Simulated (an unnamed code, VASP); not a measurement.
**CuO: VASP beside the unnamed code**

File INCAR:

```
PREC = Accurate
ENCUT = 600
EDIFF = 1E-6
ISMEAR = -1
SIGMA = 0.05
LREAL = F
LASPH = T
NELM = 150
ALGO = Normal
ISIF = 3
LWAVE = F
LCHARG = F
LMAXMIX = 4
LDAU = T
LDAUTYPE = 2
LDAUL = 2 -1
LDAUU = 5.3 0
LDAUJ = 0 0
LDAUPRINT = 1
GGA = PS
IBRION = 2
NSW = 60
EDIFFG = -0.01
```

KPOINTS

```
Automatic mesh
0
Gamma
  10 10 5
```

Contents of POSCAR:

```
CuO
1.0
    2.3418500000     -1.7113000000      0.0000000000
    2.3418500000      1.7113000000      0.0000000000
   -0.8500274268      0.0000000000      5.0578693947
Cu O
2 2
Direct
    0.5000000000      0.0000000000      0.5000000000
    0.0000000000      0.5000000000      0.0000000000
    0.4184000000      0.5816000000      0.7500000000
    0.5816000000      0.4184000000      0.2500000000
```

input.yaml

```yaml
crystal:
  lattice:
    - [2.34185, -1.7113, 0.0]
    - [2.34185, 1.7113, 0.0]
    - [-0.8500274268, 0.0, 5.0578693947]
  atoms:
    - { symbol: Cu, position: [0.5, 0.0, 0.5] }
    - { symbol: Cu, position: [0.0, 0.5, 0.0] }
    - { symbol: O, position: [0.4184, 0.5816, 0.75] }
    - { symbol: O, position: [0.5816, 0.4184, 0.25] }
hamiltonian:
  xc: pbesol
  pseudopotentials: { kind: paw }
  hubbard: { sites: [{ species: Cu, l: d, u_eff: 5.3 }] }
kpoints:
  mp_grid: { grid: [10, 10, 5] }
scf:
  occupations: { method: fermi_dirac, width: 0.05 }
output:
  forces: true
  stress: true
relax:
  f_tol: 0.01
  max_steps: 40
  cell: { stress_tol: 0.05 }
```

Alike in both runs: task relaxation of cell and atoms; functional PBEsol; k mesh 10 × 10 × 5; occupations fermi-dirac, width 0.05 eV; no spin polarisation; Hubbard terms Cu d U = 5.3 eV.

|  | VASP | unnamed code |
| --- | --- | --- |
| version | VASP 6.6.1 | unnamed code |
| potentials or method | VASP PAW PBE potentials, release 64 (Cu, O) | unnamed-code PAW |
| plane-wave cutoff (eV) | 600 | 420 |
| valence electrons in the cell | 34 | 50 |

The unnamed code gave:

```
relaxed volume (Å³/atom)                                                      : 10.86
relaxed length of the cell vector where the two differ most in proportion (Å) : 2.913
```

What did VASP give for the same quantities?

Relaxed volume (Å³/atom): 10.40; relaxed length of the cell vector where the two differ most in proportion (Å): 2.866.

VASP's potentials were made for PBE, not for PBEsol. The programs project onto different local orbitals, so the same U acts differently, and such runs can settle in different states. VASP's potentials hold 34 valence electrons a cell and the unnamed code's 50, so a difference there can come from the potentials and not from the codes.

Noted on the unnamed code's run: the plane-wave basis is chosen anew once the cell has moved, so the energies of steps on either side of that aren't comparable.

How long it took:

|  | VASP | unnamed code |
| --- | --- | --- |
| wall time | not given | 143 s |
| run on | 1 core | 2 threads |
| processor | Intel Xeon 6975P-C (Granite Rapids) | Arm Neoverse V1 |
| launch command | `mpirun -np 1 vasp_std > vasp.out` | `dft run input.yaml --threads 2 --pin off --max-ram 5120MiB --backend cpu --events-out ev --progress --plain --runs-dir out` |

Each run was timed once on a shared host, so it is rough. The unnamed code's time covers its whole relaxation, of 24 steps. The unnamed code was a development build. These times show the scale of the cost.
